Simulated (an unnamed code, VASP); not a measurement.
Two plane-wave programs on Al2O3

```xyz
5
Lattice="2.3585 1.3617 2.3860 -2.3585 1.3617 2.3860 0.0000 -2.7234 2.3860" Properties=species:S:1:pos:R:3 pbc="T T T"
Al    0.0000    0.0000    2.1429
Al    0.0000    0.0000    5.0150
O    -1.4285    0.0000    3.5789
O     0.7142   -1.2371    3.5789
O     0.7142    1.2371    3.5789
```

Alike in both runs: functional PBE; k mesh 6 × 6 × 6; occupations gaussian, width 0.02 eV; no spin polarisation.

The unnamed code relaxed the structure, and its values are those at the end. VASP's run is a single point on that final structure, the one shown.

|  | VASP | unnamed code |
| --- | --- | --- |
| version | VASP 6.6.1 | unnamed code |
| potentials or method | VASP PAW PBE potentials, release 64 (Al, O), cutoff 600 eV | scalar-relativistic, plane waves, PAW |
| valence electrons in the cell | 24 | 24 |

The unnamed code gave:

| Item | Value |
| --- | --- |
| gap on the k mesh at the Fermi level (eV) | 3.37 |
| least direct gap on the mesh (eV) | 4.38 |
| pressure (GPa) | 0.0 |
| rms of the force components (eV/Å) | 0.003 |

Question: What did VASP give for the same quantities?

Answer: gap on the k mesh at the Fermi level (eV): 3.36; least direct gap on the mesh (eV): 4.37; pressure (GPa): -0.4; rms of the force components (eV/Å): 0.004.

The functional is the same, so the differences come from potentials, cutoffs and numerics.

How long it took:

- unnamed code: 11 s of wall time on 1 thread of an Arm Neoverse V1, started by `dft run input.yaml --threads 1 --pin off --max-ram 2560MiB --backend cpu --events-out ev --progress --plain --runs-dir out`.

Each run was timed once on a host shared with other jobs, which can slow it. The unnamed code's time covers its whole relaxation, of 4 steps. The unnamed code was a development build.
